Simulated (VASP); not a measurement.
# NbAs (I4_1md) in VASP: notebook

Aim: see how the results for NbAs move with the level of theory and the settings. Levels: r2SCAN, PBE, PBEsol. Tasks: single point, relaxation of cell and atoms.

All numbers are computed with VASP 6.6.1; they aren't measurements. Logs are shortened: lines on timing, memory, paths and dates and some standing lists are left out, and cuts for length are marked.

### Step 1. The cell of the first run

Symmetry: I4_1md, No. 109, tetragonal system. The conventional cell has a = 3.410 Å, b = 3.410 Å, c = 11.614 Å, α = 90.00°, β = 90.00°, γ = 90.00°. Within 3.4 Å of Nb (site symmetry 2mm) lie 6 As at 2.59 Å and 4 Nb at 3.37 Å. As (site symmetry 2mm) has 6 Nb at 2.59 Å and 4 As at 3.37 Å within 3.4 Å.

### Step 2. Single point, r2SCAN

Contents of POSCAR:

```
NbAs
1.0
   -1.7050576300      1.7050576300      5.8068948400
    1.7050576300     -1.7050576300      5.8068948400
    1.7050576300      1.7050576300     -5.8068948400
Nb As
2 2
Direct
   -0.0009273823     -0.0009273823      0.0000000000
    0.7490726177      0.2490726177      0.5000000000
    0.4169273823      0.4169273823      0.0000000000
    0.1669273823      0.6669273823      0.5000000000
```

Contents of INCAR.step1:

```
SYSTEM = NbAs
PREC     = Accurate       ! precision mode
ENCUT    = 520            ! plane-wave cutoff, eV
ISMEAR   = -1             ! smearing method
SIGMA    = 0.1            ! smearing width, eV
LREAL    = .False.        ! projectors in reciprocal space
LASPH    = .True.         ! aspherical terms in the spheres
NELM     = 100            ! most SCF steps
NBANDS   = 26             ! bands
GGA      = PE             ! functional
ALGO     = Normal         ! electronic algorithm
EDIFF    = 1E-4           ! SCF threshold, eV
LWAVE    = .True.         ! write WAVECAR
LCHARG   = .False.        ! write CHGCAR
```

Contents of INCAR.step2:

```
SYSTEM = NbAs
PREC     = Accurate       ! precision mode
ENCUT    = 520            ! plane-wave cutoff, eV
EDIFF    = 1E-6           ! SCF threshold, eV
ISMEAR   = -1             ! smearing method
SIGMA    = 0.1            ! smearing width, eV
LREAL    = .False.        ! projectors in reciprocal space
LASPH    = .True.         ! aspherical terms in the spheres
NELM     = 100            ! most SCF steps
ALGO     = Normal         ! electronic algorithm
ISIF     = 2              ! what is computed and relaxed
LWAVE    = .False.        ! write WAVECAR
LCHARG   = .False.        ! write CHGCAR
METAGGA  = R2SCAN         ! meta-GGA
LMIXTAU  = .True.       
NBANDS   = 26             ! bands
ISTART   = 1
```

Contents of KPOINTS:

```
Automatic mesh
0
Gamma
  11 11 11
  0 0 0
```

Potentials or basis: VASP PAW PBE potentials, release 64 (Nb_sv, As).

Run with:

```
> cat potpaw_PBE.64/Nb_sv/POTCAR potpaw_PBE.64/As/POTCAR > POTCAR
> cp INCAR.step1 INCAR
> mpirun -np 1 vasp_std > vasp.out
> cp INCAR.step2 INCAR
> mpirun -np 1 vasp_std > vasp.out
```

OUTCAR:

```text
SYSTEM = NbAs
   PREC = Accurate
   ENCUT = 520
   EDIFF = 1E-6
   ISMEAR = -1
   LREAL = .False.
   LASPH = .True.
   NELM = 100
   ISIF = 2
   METAGGA = R2SCAN
   ISTART = 1

 ion  position               nearest neighbor table
   1  0.999  0.999  0.000-   4 2.59   4 2.59   3 2.59   3 2.59   3 2.59   3 2.59
   2  0.749  0.249  0.500-   3 2.59   3 2.59   4 2.59   4 2.59   4 2.59   4 2.59
   3  0.417  0.417  0.000-   2 2.59   2 2.59   1 2.59   1 2.59   1 2.59   1 2.59
   4  0.167  0.667  0.500-   1 2.59   1 2.59   2 2.59   2 2.59   2 2.59   2 2.59

  LATTYP: Found a body centered tetragonal cell.
 ALAT       =     3.4101152600
 C/A-ratio  =     3.4056883110

  Lattice vectors:

 A1 = (  -1.7050576300,   1.7050576300,   5.8068948400)
 A2 = (   1.7050576300,  -1.7050576300,   5.8068948400)
 A3 = (   1.7050576300,   1.7050576300,  -5.8068948400)

Analysis of symmetry for initial positions (statically):
=====================================================================
 Subroutine PRICEL returns:
 Original cell was already a primitive cell.

 Routine SETGRP: Setting up the symmetry group for a
 body centered tetragonal supercell.

 Subroutine GETGRP returns: Found  8 space group operations
 (whereof  4 operations were pure point group operations)
 out of a pool of 16 trial point group operations.

The static configuration has the point symmetry C_2v.
 The point group associated with its full space group is C_4v.

Analysis of symmetry for dynamics (positions and initial velocities):
=====================================================================
 Subroutine PRICEL returns:
 Original cell was already a primitive cell.

 Routine SETGRP: Setting up the symmetry group for a
 body centered tetragonal supercell.

 Subroutine GETGRP returns: Found  8 space group operations
 (whereof  4 operations were pure point group operations)
 out of a pool of 16 trial point group operations.

The dynamic configuration has the point symmetry C_2v.
 The point group associated with its full space group is C_4v.

 Subroutine INISYM returns: Found  8 space group operations
 (whereof  4 operations are pure point group operations),
 and found     1 'primitive' translations

----------------------------------------------------------------------------------------

                                     Primitive cell

  volume of cell :      67.5277

  direct lattice vectors                    reciprocal lattice vectors
    -1.705057630  1.705057630  5.806894840     0.000000000  0.293245220  0.086104538
     1.705057630 -1.705057630  5.806894840     0.293245220  0.000000000  0.086104538
     1.705057630  1.705057630 -5.806894840     0.293245220  0.293245220  0.000000000

  length of vectors
     6.287644291  6.287644291  6.287644291     0.305625180  0.305625180  0.414711367

  position of ions in fractional coordinates (direct lattice)
     0.999072618  0.999072618  0.000000000
     0.749072618  0.249072618  0.500000000
     0.416927382  0.416927382  0.000000000
     0.166927382  0.666927382  0.500000000

  ion indices of the primitive-cell ions
   primitive index   ion index
                 1           1
                 2           2
                 3           3
                 4           4

----------------------------------------------------------------------------------------

 KPOINTS: Automatic mesh

Automatic generation of k-mesh.
 Grid dimensions read from file:
 generate k-points for:   11   11   11

 Generating k-lattice:

  Cartesian coordinates                     Fractional coordinates (reciprocal lattice)
     0.000000000  0.026658656  0.007827685     0.090909091 -0.000000000  0.000000000
     0.026658656  0.000000000  0.007827685    -0.000000000  0.090909091  0.000000000
     0.026658656  0.026658656  0.000000000     0.000000000  0.000000000  0.090909091

  Length of vectors
     0.027784107  0.027784107  0.037701033

  Shift w.r.t. Gamma in fractional coordinates (k-lattice)
     0.000000000  0.000000000  0.000000000

 Subroutine IBZKPT returns following result:
 ===========================================

 Found    126 irreducible k-points:

 Following reciprocal coordinates:
            Coordinates               Weight
  0.000000  0.000000  0.000000      1.000000
  0.090909 -0.000000  0.000000      8.000000
  0.181818  0.000000 -0.000000      8.000000
  0.272727  0.000000  0.000000      8.000000
  0.363636 -0.000000  0.000000      8.000000
  0.454545  0.000000 -0.000000      8.000000
[... 16 lines left out ...]
 -0.272727  0.181818 -0.000000     16.000000
 -0.181818  0.181818  0.000000      4.000000
 [... further k-points ...]
   k-points           NKPTS =    126   k-points in BZ     NKDIM =    126   number of bands    NBANDS=     26
   number of dos      NEDOS =    301   number of ions     NIONS =      4
   total plane-waves  NPLWV = 110592
   dimension x,y,z NGX =    48 NGY =   48 NGZ =   48
   dimension x,y,z NGXF=    96 NGYF=   96 NGZF=   96
   ions per type =               2   2
   NGX,Y,Z   is equivalent  to a cutoff of  12.69, 12.69, 12.69 a.u.
   NGXF,Y,Z  is equivalent  to a cutoff of  25.38, 25.38, 25.38 a.u.
 SYSTEM =  NbAs
   PREC   = accura    normal or accurate (medium, high low for compatibility)
   ISTART =      1    job   : 0-new  1-cont  2-samecut
   ICHARG =      0    charge: 1-file 2-atom 10-const
   ISPIN  =      1    spin polarized calculation?
   LNONCOLLINEAR =      F non collinear calculations
   LSORBIT =      F    spin-orbit coupling
   LASPH  =      T    aspherical Exc in radial PAW
   ENCUT  =  520.0 eV  38.22 Ry    6.18 a.u.  11.69 11.69 11.69*2*pi/ulx,y,z
   NELM   =    100;   NELMIN=  2; NELMDL=  0     # of ELM steps
   EDIFF  = 0.1E-05   stopping-criterion for ELM
   LREAL  =      F    real-space projection
   EDIFFG = 0.1E-04   stopping-criterion for IOM
   NSW    =      0    number of steps for IOM
   IBRION =     -1    ionic relax: 0-MD 1-quasi-New 2-CG
   NFREE  =      0    steps in history (QN), initial steepest desc. (CG)
   ISIF   =      2    stress and relaxation
   ISYM   =      2    0-nonsym 1-usesym 2-fastsym
   POTIM  = 0.5000    time-step for ionic-motion
   TEBEG  =    0.0;   TEEND  =   0.0 temperature during run
   PSTRESS=    0.0 pullay stress
   NELECT =      36.0000    total number of electrons
   NUPDOWN=      -1.0000    fix difference up-down
   EMIN   =  10.00;   EMAX   =-10.00  energy-range for DOS
   EFERMI =   0.00;   METHOD = LEGACY
   ISMEAR =    -1;   SIGMA  =   0.10  broadening in eV -4-tet -1-fermi 0-gaus
   EFERMI_NEDOS =   21; number of points for ismear=-14 and -15
   IALGO  =     38    algorithm
   IMIX   =      4    mixing-type and parameters
     AMIX     =   0.40;   BMIX     =  1.00
     AMIX_MAG =   1.60;   BMIX_MAG =  1.00
  volume/ion in A,a.u.               =      16.88       113.92
  Fermi-wavevector in a.u.,A,eV,Ry     =   1.327440  2.508498 23.974792  1.762098
  Thomas-Fermi vector in A             =   2.456752
   LORBIT       =      0    0 simple, 1 ext, 2 COOP (PROOUT), +10 PAW based schemes
   METAGGA = R2SCAN    functional components
   LHFCALC =     F    Hartree Fock is set to
   AEXX    =    0.0000 exact exchange contribution
   IVDW    =     0    specifies the selected vdW correction
   LEPSILON=     F    determine dielectric tensor
   LRPA    =     F    only Hartree local field effects (RPA)
 non-spin polarized calculation
  energy-cutoff  :      520.00
  volume of cell :       67.53
 maximum number of plane-waves:      1835
   NGX = 23   NGY = 23   NGZ = 23

 number of electron      36.0000000 magnetization

 Free energy of the ion-electron system (eV)
  ---------------------------------------------------
  ext. energy  EPLUGINS =         0.00000000
  ---------------------------------------------------
  free energy    TOTEN  =       -82.21378823 eV

  energy without entropy =      -82.18931512  energy(sigma->0) =      -82.20155168

 E-fermi :   9.9993     XC(G=0): -12.8160

 val. band max:        9.9890827834   @ k =  -0.0909   0.4545   0.0909
 cond. band min:      10.0012296985   @ k =  -0.0909  -0.4545   0.0909
 fundamental gap:      0.0121469151
 Fermi energy:         9.9993312838

 k-point     1 :       0.0000    0.0000    0.0000
  band No.  band energies     occupation
      1     -46.9359      2.00000
      2     -46.9003      2.00000
      3     -22.4956      2.00000
      4     -22.3371      2.00000
      5     -22.3371      2.00000
      6     -22.1775      2.00000
[... 18 lines left out ...]
     25      14.2572      0.00000
     26      14.2572      0.00000

 k-point     2 :       0.0909   -0.0000    0.0000
  band No.  band energies     occupation
      1     -46.9341      2.00000
      2     -46.8996      2.00000
      3     -22.4884      2.00000
      4     -22.3574      2.00000
      5     -22.3352      2.00000
      6     -22.1979      2.00000
[... 18 lines left out ...]
     25      14.4273      0.00000
     26      14.6329      0.00000

 k-point     3 :       0.1818    0.0000   -0.0000
  band No.  band energies     occupation
      1     -46.9292      2.00000
      2     -46.8978      2.00000
      3     -22.4744      2.00000
      4     -22.4058      2.00000
      5     -22.3299      2.00000
      6     -22.2489      2.00000
[... 18 lines left out ...]
     25      14.7464      0.00000
     26      15.4708      0.00000

 k-point     4 :       0.2727    0.0000    0.0000
  band No.  band energies     occupation
      1     -46.9225      2.00000
      2     -46.8958      2.00000
      3     -22.5059      2.00000
      4     -22.4190      2.00000
      5     -22.3230      2.00000
      6     -22.3091      2.00000
[... 18 lines left out ...]
     25      14.8333      0.00000
     26      16.2743      0.00000
[... 496 lines left out ...]
      1     -46.9112      2.00000
      2     -46.8899      2.00000
      3     -22.5534      2.00000
      4     -22.4138      2.00000
      5     -22.3756      2.00000
      6     -22.3371      2.00000
[... 18 lines left out ...]
     25      14.6752      0.00000
     26      16.4515      0.00000

 k-point    23 :      -0.2727    0.1818   -0.0000
  band No.  band energies     occupation
      1     -46.9176      2.00000
      2     -46.8915      2.00000
      3     -22.4933      2.00000
      4     -22.4251      2.00000
      5     -22.3775      2.00000
      6     -22.3026      2.00000
[... 18 lines left out ...]
     25      14.6629      0.00000
     26      16.0244      0.00000

 k-point    24 :      -0.1818    0.1818    0.0000
  band No.  band energies     occupation
      1     -46.9238      2.00000
      2     -46.8941      2.00000
      3     -22.4642      2.00000
      4     -22.4112      2.00000
      5     -22.3826      2.00000
      6     -22.2479      2.00000
[... 18 lines left out ...]
     25      14.1980      0.00000
     26      15.6471      0.00000

 [... further k-points ...]

------------------------ aborting loop because EDIFF is reached ----------------------------------------

  FORCE on cell =-STRESS in cart. coord.  units (eV):
  Direction    XX          YY          ZZ          XY          YZ          ZX
  --------------------------------------------------------------------------------------
  -------------------------------------------------------------------------------------
  Total        3.4412902      3.4412902      2.8517103      0.0000000      0.0000000      0.0000000
  in kB       81.6488001     81.6488001     67.6602991      0.0000000      0.0000000      0.0000000
  external PRESSURE =      76.9859664 kB  Pullay stress =       0.0000000 kB

 VOLUME and BASIS-vectors are now :
 -----------------------------------------------------------------------------
  energy-cutoff  :      520.00
  volume of cell :       67.53
      direct lattice vectors                 reciprocal lattice vectors
    -1.705057630  1.705057630  5.806894840     0.000000000  0.293245220  0.086104538
     1.705057630 -1.705057630  5.806894840     0.293245220  0.000000000  0.086104538
     1.705057630  1.705057630 -5.806894840     0.293245220  0.293245220  0.000000000

 POSITION                                       TOTAL-FORCE (eV/Angst)
 -----------------------------------------------------------------------------------
      0.00000      0.00000     11.60302         0.000000     -0.000000     -0.000721
      0.00000      1.70506      2.89268        -0.000000      0.000000     -0.000721
      0.00000      0.00000      4.84211         0.000000      0.000000      0.000721
      1.70506     -0.00000      1.93866         0.000000      0.000000      0.000721
 -----------------------------------------------------------------------------------
    total drift:                                0.000000      0.000000     -0.000934

  FREE ENERGIE OF THE ION-ELECTRON SYSTEM (eV)
  ---------------------------------------------------
  free  energy   TOTEN  =       -82.2137882344 eV

  energy  without entropy=      -82.1893151239  energy(sigma->0) =      -82.20155168
```

Wall time 16 min (1 thread of Intel Xeon Platinum 8488C (Sapphire Rapids), shared host); peak memory 0.48 GiB.

What came out:

```yaml
Free_energy: -82.2138 eV
Pressure: 7.7 GPa
Band_gap_on_the_k_mesh: zero (filled and empty bands touch)
```

Caveat: the PAW data sets were made with another functional, which shifts forces and pressure a little.

(Part 1 of 3 ends here.)
